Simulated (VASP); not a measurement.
# S (Fddd) in VASP: notebook

S is run at these levels: PBE; tasks: single point.

All numbers are computed with VASP 6.6.1; they aren't measurements. Logs are shortened: lines on timing, memory, paths and dates and some standing lists are left out, and cuts for length are marked.

## 1. The cell of the first run

It takes space group Fddd (No. 70, orthorhombic). Conventional cell: a = 12.480 Å, b = 14.918 Å, c = 25.447 Å, α = 90.00°, β = 90.00°, γ = 90.00°. S (site symmetry 1) has 2 S at 2.07 Å within 2.7 Å. Within 2.7 Å of S (site symmetry 1) lie 2 S at 2.07 Å. Within 2.7 Å of S (site symmetry 1) lie 2 S at 2.07 Å. S (site symmetry 1) has 2 S at 2.07 Å within 2.7 Å.

## 2. Single point, PBE

File INCAR:

```
ALGO = Normal
EDIFF = 1E-6
ENCUT = 520
GGA = PE
ISIF = 2
ISMEAR = 0
LASPH = True
LCHARG = True
LELF = True
LREAL = Auto
LUSENCCL = False
LVHAR = True
LWAVE = False
NBANDS = 118
NELM = 60
PREC = Accurate
SIGMA = 0.05
```

File KPOINTS:

```
k-points
0
Gamma
  4 4 4
```

File POSCAR:

```
S
1.0
    0.0000000000      7.4589048301     12.7236896625
    6.2400037916      0.0000000000     12.7236896625
    6.2400037916      7.4589048301      0.0000000000
S
32
Direct
    0.0838871358      0.2518316245      0.2801213211
    0.3841599186      0.2801213211      0.2518316245
    0.2801213211      0.3841599186      0.0838871358
    0.2518316245      0.0838871358      0.3841599186
    0.1661128642      0.9981683755      0.9698786789
    0.8658400814      0.9698786789      0.9981683755
    0.9698786789      0.8658400814      0.1661128642
    0.9981683755      0.1661128642      0.8658400814
    0.3342046145      0.4313336367      0.3528942316
    0.8815675172      0.3528942316      0.4313336367
    0.3528942316      0.8815675172      0.3342046145
    0.4313336367      0.3342046145      0.8815675172
    0.9157953855      0.8186663633      0.8971057684
    0.3684324828      0.8971057684      0.8186663633
    0.8971057684      0.3684324828      0.9157953855
    0.8186663633      0.9157953855      0.3684324828
    0.5074760933      0.4017107033      0.2623837162
    0.8284294872      0.2623837162      0.4017107033
    0.2623837162      0.8284294872      0.5074760933
    0.4017107033      0.5074760933      0.8284294872
    0.7425239067      0.8482892967      0.9876162838
    0.4215705128      0.9876162838      0.8482892967
    0.9876162838      0.4215705128      0.7425239067
    0.8482892967      0.7425239067      0.4215705128
    0.4556859743      0.5551366794      0.0979331469
    0.8912441994      0.0979331469      0.5551366794
    0.0979331469      0.8912441994      0.4556859743
    0.5551366794      0.4556859743      0.8912441994
    0.7943140257      0.6948633206      0.1520668531
    0.3587558006      0.1520668531      0.6948633206
    0.1520668531      0.3587558006      0.7943140257
    0.6948633206      0.7943140257      0.3587558006
```

Potentials or basis: VASP PAW PBE potentials, release 64 (S).

Launch:

```
> cat potpaw_PBE.64/S/POTCAR > POTCAR
> mpirun -np 1 vasp_std > vasp.out
```

OUTCAR:

```text
EDIFF = 1E-6
   ENCUT = 520
   GGA = PE
   ISIF = 2
   ISMEAR = 0
   LASPH = True
   LREAL = Auto
   NELM = 60
   PREC = Accurate

 ion  position               nearest neighbor table
   1  0.084  0.252  0.280-   4 2.07  10 2.07
   2  0.384  0.280  0.252-   3 2.07   9 2.07
   3  0.280  0.384  0.084-   2 2.07  12 2.07
   4  0.252  0.084  0.384-   1 2.07  11 2.07
   5  0.166  0.998  0.970-   8 2.07  14 2.07
   6  0.866  0.970  0.998-   7 2.07  13 2.07
[... 24 lines left out ...]
  31  0.152  0.359  0.794-  23 2.07  30 2.07
  32  0.695  0.794  0.359-  24 2.07  29 2.07

  LATTYP: Found a face centered orthorhombic cell.
 ALAT       =    12.4800075832
 B/A-ratio  =     1.1953365862
 C/A-ratio  =     2.0390515915

  Lattice vectors:

 A1 = (   0.0000000000,   7.4589048301,  12.7236896625)
 A2 = (   6.2400037916,   0.0000000000,  12.7236896625)
 A3 = (   6.2400037916,   7.4589048301,   0.0000000000)

Analysis of symmetry for initial positions (statically):
=====================================================================
 Subroutine PRICEL returns:
 Original cell was already a primitive cell.

 Routine SETGRP: Setting up the symmetry group for a
 face centered orthorhombic supercell.

 Subroutine GETGRP returns: Found  8 space group operations
 (whereof  4 operations were pure point group operations)
 out of a pool of  8 trial point group operations.

The static configuration has the point symmetry D_2 .
 The point group associated with its full space group is D_2h.

Analysis of symmetry for dynamics (positions and initial velocities):
=====================================================================
 Subroutine PRICEL returns:
 Original cell was already a primitive cell.

 Routine SETGRP: Setting up the symmetry group for a
 face centered orthorhombic supercell.

 Subroutine GETGRP returns: Found  8 space group operations
 (whereof  4 operations were pure point group operations)
 out of a pool of  8 trial point group operations.

The dynamic configuration has the point symmetry D_2 .
 The point group associated with its full space group is D_2h.

 Subroutine INISYM returns: Found  8 space group operations
 (whereof  4 operations are pure point group operations),
 and found     1 'primitive' translations

----------------------------------------------------------------------------------------

                                     Primitive cell

  volume of cell :    1184.4125

  direct lattice vectors                    reciprocal lattice vectors
     0.000000000  7.458904830 12.723689662    -0.080128156  0.067033970  0.039296777
     6.240003792  0.000000000 12.723689662     0.080128156 -0.067033970  0.039296777
     6.240003792  7.458904830  0.000000000     0.080128156  0.067033970 -0.039296777

  length of vectors
    14.748814864 14.171447560  9.724860337     0.111616805  0.111616805  0.111616805

  position of ions in fractional coordinates (direct lattice)
     0.083887136  0.251831624  0.280121321
     0.384159919  0.280121321  0.251831624
     0.280121321  0.384159919  0.083887136
     0.251831624  0.083887136  0.384159919
     0.166112864  0.998168376  0.969878679
     0.865840081  0.969878679  0.998168376
[... 24 lines left out ...]
     0.152066853  0.358755801  0.794314026
     0.694863321  0.794314026  0.358755801

  ion indices of the primitive-cell ions
   primitive index   ion index
                 1           1
                 2           2
                 3           3
                 4           4
                 5           5
                 6           6
[... 24 lines left out ...]
                31          31
                32          32

----------------------------------------------------------------------------------------

 KPOINTS: k-points

Automatic generation of k-mesh.
 Grid dimensions read from file:
 generate k-points for:    4    4    4

 Generating k-lattice:

  Cartesian coordinates                     Fractional coordinates (reciprocal lattice)
    -0.020032039  0.016758492  0.009824194     0.250000000 -0.000000000 -0.000000000
     0.020032039 -0.016758492  0.009824194     0.000000000  0.250000000  0.000000000
     0.020032039  0.016758492 -0.009824194     0.000000000  0.000000000  0.250000000

  Length of vectors
     0.027904201  0.027904201  0.027904201

  Shift w.r.t. Gamma in fractional coordinates (k-lattice)
     0.000000000  0.000000000  0.000000000

 Subroutine IBZKPT returns following result:
 ===========================================

 Found     18 irreducible k-points:

 Following reciprocal coordinates:
            Coordinates               Weight
  0.000000  0.000000  0.000000      1.000000
  0.250000  0.000000  0.000000      8.000000
  0.500000  0.000000  0.000000      4.000000
  0.250000  0.250000  0.000000      2.000000
  0.500000  0.250000  0.000000      8.000000
 -0.250000  0.250000  0.000000      4.000000
[... 10 lines left out ...]
 -0.250000  0.250000  0.500000      2.000000
  0.000000  0.500000  0.500000      1.000000
   k-points           NKPTS =     18   k-points in BZ     NKDIM =     18   number of bands    NBANDS=    118
   number of dos      NEDOS =    301   number of ions     NIONS =     32
   total plane-waves  NPLWV = 870912
   dimension x,y,z NGX =   112 NGY =  108 NGZ =   72
   dimension x,y,z NGXF=   224 NGYF=  216 NGZF=  144
   ions per type =              32
   NGX,Y,Z   is equivalent  to a cutoff of  12.62, 12.67, 12.31 a.u.
   NGXF,Y,Z  is equivalent  to a cutoff of  25.25, 25.34, 24.62 a.u.
 SYSTEM =  unknown system
   PREC   = accura    normal or accurate (medium, high low for compatibility)
   ISTART =      0    job   : 0-new  1-cont  2-samecut
   ICHARG =      2    charge: 1-file 2-atom 10-const
   ISPIN  =      1    spin polarized calculation?
   LNONCOLLINEAR =      F non collinear calculations
   LSORBIT =      F    spin-orbit coupling
   LASPH  =      T    aspherical Exc in radial PAW
   ENCUT  =  520.0 eV  38.22 Ry    6.18 a.u.  27.42 26.35 18.08*2*pi/ulx,y,z
   NELM   =     60;   NELMIN=  2; NELMDL= -5     # of ELM steps
   EDIFF  = 0.1E-05   stopping-criterion for ELM
   LREAL  =      T    real-space projection
   EDIFFG = 0.1E-04   stopping-criterion for IOM
   NSW    =      0    number of steps for IOM
   IBRION =     -1    ionic relax: 0-MD 1-quasi-New 2-CG
   NFREE  =      0    steps in history (QN), initial steepest desc. (CG)
   ISIF   =      2    stress and relaxation
   ISYM   =      2    0-nonsym 1-usesym 2-fastsym
   POTIM  = 0.5000    time-step for ionic-motion
   TEBEG  =    0.0;   TEEND  =   0.0 temperature during run
   PSTRESS=    0.0 pullay stress
   NELECT =     192.0000    total number of electrons
   NUPDOWN=      -1.0000    fix difference up-down
   EMIN   =  10.00;   EMAX   =-10.00  energy-range for DOS
   EFERMI =   0.00;   METHOD = LEGACY
   ISMEAR =     0;   SIGMA  =   0.05  broadening in eV -4-tet -1-fermi 0-gaus
   EFERMI_NEDOS =   21; number of points for ismear=-14 and -15
   IALGO  =     38    algorithm
   IMIX   =      4    mixing-type and parameters
     AMIX     =   0.40;   BMIX     =  1.00
     AMIX_MAG =   1.60;   BMIX_MAG =  1.00
  volume/ion in A,a.u.               =      37.01       249.78
  Fermi-wavevector in a.u.,A,eV,Ry     =   0.892636  1.686837 10.841101  0.796798
  Thomas-Fermi vector in A             =   2.014610
   LORBIT       =      0    0 simple, 1 ext, 2 COOP (PROOUT), +10 PAW based schemes
   GGA     = PE    functional components
   LHFCALC =     F    Hartree Fock is set to
   AEXX    =    0.0000 exact exchange contribution
   IVDW    =     0    specifies the selected vdW correction
   LEPSILON=     F    determine dielectric tensor
   LRPA    =     F    only Hartree local field effects (RPA)
 non-spin polarized calculation
 Gauss-broadening in eV      SIGMA  =   0.05
  energy-cutoff  :      520.00
  volume of cell :     1184.41
 maximum number of plane-waves:     31940
 NGX is ok and might be reduce to   112

 number of electron     191.9999996 magnetization

 Free energy of the ion-electron system (eV)
  ---------------------------------------------------
  ext. energy  EPLUGINS =         0.00000000
  ---------------------------------------------------
  free energy    TOTEN  =      -132.31019399 eV

  energy without entropy =     -132.31019399  energy(sigma->0) =     -132.31019399

 E-fermi :  -0.5358     XC(G=0):  -6.5332

 val. band max:       -0.7523026533   @ k =   0.0000   0.0000   0.0000
 cond. band min:       1.9648536839   @ k =   0.0000   0.5000   0.5000
 fundamental gap:      2.7171563372
 Fermi energy:        -0.5357741424

 k-point     1 :       0.0000    0.0000    0.0000
  band No.  band energies     occupation
      1     -16.5228      2.00000
      2     -16.4885      2.00000
      3     -16.4885      2.00000
      4     -16.4853      2.00000
      5     -15.7305      2.00000
      6     -15.7167      2.00000
[... 100 lines left out ...]
    107       2.5460      0.00000
    108       2.5527      0.00000

 k-point     2 :       0.2500    0.0000    0.0000
  band No.  band energies     occupation
      1     -16.5173      2.00000
      2     -16.4914      2.00000
      3     -16.4904      2.00000
      4     -16.4856      2.00000
      5     -15.7272      2.00000
      6     -15.7200      2.00000
[... 1768 lines left out ...]
 k-point    18 :       0.0000    0.5000    0.5000
  band No.  band energies     occupation
      1     -16.4962      2.00000
      2     -16.4962      2.00000
      3     -16.4955      2.00000
      4     -16.4955      2.00000
      5     -15.7240      2.00000
      6     -15.7240      2.00000
[... 100 lines left out ...]
    107       2.6549      0.00000
    108       2.6549      0.00000
 [bands above 108 left out]

------------------------ aborting loop because EDIFF is reached ----------------------------------------

  FORCE on cell =-STRESS in cart. coord.  units (eV):
  Direction    XX          YY          ZZ          XY          YZ          ZX
  --------------------------------------------------------------------------------------
  -------------------------------------------------------------------------------------
  Total       -2.0416764     -2.2065746     -2.6734884      0.0000000      0.0000000      0.0000000
  in kB       -2.7618145     -2.9848754     -3.6164786      0.0000000      0.0000000      0.0000000
  external PRESSURE =      -3.1210562 kB  Pullay stress =       0.0000000 kB

 VOLUME and BASIS-vectors are now :
 -----------------------------------------------------------------------------
  energy-cutoff  :      520.00
  volume of cell :     1184.41
      direct lattice vectors                 reciprocal lattice vectors
     0.000000000  7.458904830 12.723689662    -0.080128156  0.067033970  0.039296777
     6.240003792  0.000000000 12.723689662     0.080128156 -0.067033970  0.039296777
     6.240003792  7.458904830  0.000000000     0.080128156  0.067033970 -0.039296777

 POSITION                                       TOTAL-FORCE (eV/Angst)
 -----------------------------------------------------------------------------------
      3.31939      2.71510      4.27158         0.055403      0.080817     -0.060089
      3.31939      4.74380      8.45211         0.055403     -0.080817      0.060089
      2.92062      2.71510      8.45211        -0.055403      0.080817      0.060089
      2.92062      4.74380      4.27158        -0.055403     -0.080817     -0.060089
     12.28062      8.47325     14.81395        -0.055403     -0.080817      0.060089
     12.28062     13.90346     23.35712        -0.055403      0.080817     -0.060089
[... 24 lines left out ...]
      7.19516      7.05896      6.49955        -0.090197     -0.038413     -0.059135
      7.19516      7.85884     18.94783        -0.090197      0.038413      0.059135
 -----------------------------------------------------------------------------------
    total drift:                               -0.000000      0.000000      0.000000

  FREE ENERGIE OF THE ION-ELECTRON SYSTEM (eV)
  ---------------------------------------------------
  free  energy   TOTEN  =      -132.3101939880 eV

  energy  without entropy=     -132.3101939880  energy(sigma->0) =     -132.31019399
```

Wall time 7.3 min (1 × NVIDIA H100 80GB with 1 thread of AMD EPYC 7R13 (Zen 3), shared host); peak memory 3 GiB.

What came out:

```yaml
Free_energy: -132.3102 eV
Pressure: -0.3 GPa
Largest_force: 0.115 eV/Å
Band_gap_on_the_k_mesh: 2.72 eV (least direct gap 2.75 eV)
```

Forces in eV/Å, atoms in the order of the input:
```
S    0.055  0.081 -0.060
S    0.055 -0.081  0.060
S   -0.055  0.081  0.060
S   -0.055 -0.081 -0.060
S   -0.055 -0.081  0.060
S   -0.055  0.081 -0.060
S    0.055 -0.081 -0.060
S    0.055  0.081  0.060
S   -0.108  0.010  0.026
S   -0.108 -0.010 -0.026
S    0.108  0.010 -0.026
S    0.108 -0.010  0.026
S    0.108 -0.010 -0.026
S    0.108  0.010  0.026
S   -0.108 -0.010  0.026
S   -0.108  0.010 -0.026
S    0.030 -0.106 -0.025
S    0.030  0.106  0.025
S   -0.030 -0.106  0.025
S   -0.030  0.106 -0.025
S   -0.030  0.106  0.025
S   -0.030 -0.106 -0.025
S    0.030  0.106 -0.025
S    0.030 -0.106  0.025
S   -0.090  0.038 -0.059
S   -0.090 -0.038  0.059
S    0.090  0.038  0.059
S    0.090 -0.038 -0.059
S    0.090 -0.038  0.059
S    0.090  0.038 -0.059
S   -0.090 -0.038 -0.059
S   -0.090  0.038  0.059
```

Caveat: this functional lacks dispersion, which holds the molecules together, so the pressure and a relaxed volume are unreliable. A k mesh can miss the band edges.

[end of part 1 of 2]
